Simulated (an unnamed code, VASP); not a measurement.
## Two plane-wave programs on TiAl19

```xyz
20
Lattice="5.7146 0.0000 0.0000 -2.8573 4.9490 0.0000 0.0000 0.0000 21.3318" Properties=species:S:1:pos:R:3 pbc="T T T"
Al    0.0000    0.0000    5.9701
Al   -1.4459    2.4645    5.9362
Al    0.0000    4.9689    5.9362
Al    1.4459    2.4645    5.9362
Al    1.4443    0.8339    8.3270
Al    0.0000    3.2993    8.2724
Al    4.2702    0.8339    8.3270
Al    2.8573    3.2812    8.3270
Al    1.4286    4.1241   10.6659
Al    0.0000    1.6497   10.6659
Al   -1.4286    4.1241   10.6659
Al   -1.4443    2.4654   13.0048
Al    0.0000    0.0000   13.0594
Al    1.4443    2.4654   13.0048
Al    2.8573    0.0181   13.0048
Al    0.0000    3.2993   15.3617
Al    1.4459    0.8348   15.3956
Al    2.8573    3.2793   15.3956
Al    4.2686    0.8348   15.3956
Ti    2.8573    1.6497   10.6659
```

Alike in both runs: task single point; functional PBE; dispersion D3(BJ); k mesh 9 × 9 × 1; occupations methfessel-paxton of order 1, width 0.1 eV; no spin polarisation.

|  | VASP | unnamed code |
| --- | --- | --- |
| version | VASP 6.6.1 | unnamed code |
| potentials or method | VASP PAW PBE potentials, release 64 (Al, Ti_sv) | scalar-relativistic, plane waves, PAW |
| plane-wave cutoff (eV) | 400 | 420 |
| valence electrons in the cell | 69 | 69 |

VASP gave:

```
gap on the k mesh at the Fermi level (eV) : none
rms of the force components (eV/Å)        : 0.037
```

Task: What did the unnamed code give for the same quantities?

Result: gap on the k mesh at the Fermi level (eV): none; rms of the force components (eV/Å): 0.038.

A gap of «none» marks a metal or a gap that the smearing closes. The unnamed code's warnings: vacuum density over bound, xc potential rough in thin density.

How long it took:

- unnamed code: 6.5 s of wall time on 4 threads of an Intel Xeon 6975P-C (Granite Rapids), started by `dft run input.yaml --threads 4 --pin off --max-ram 10240MiB --backend cpu --events-out ev --progress --plain --runs-dir out`.

Each time is that of a single run on a shared host, so it is rough. A time includes anything else that the run computed. The unnamed code was a development build. These times show the scale of the cost.
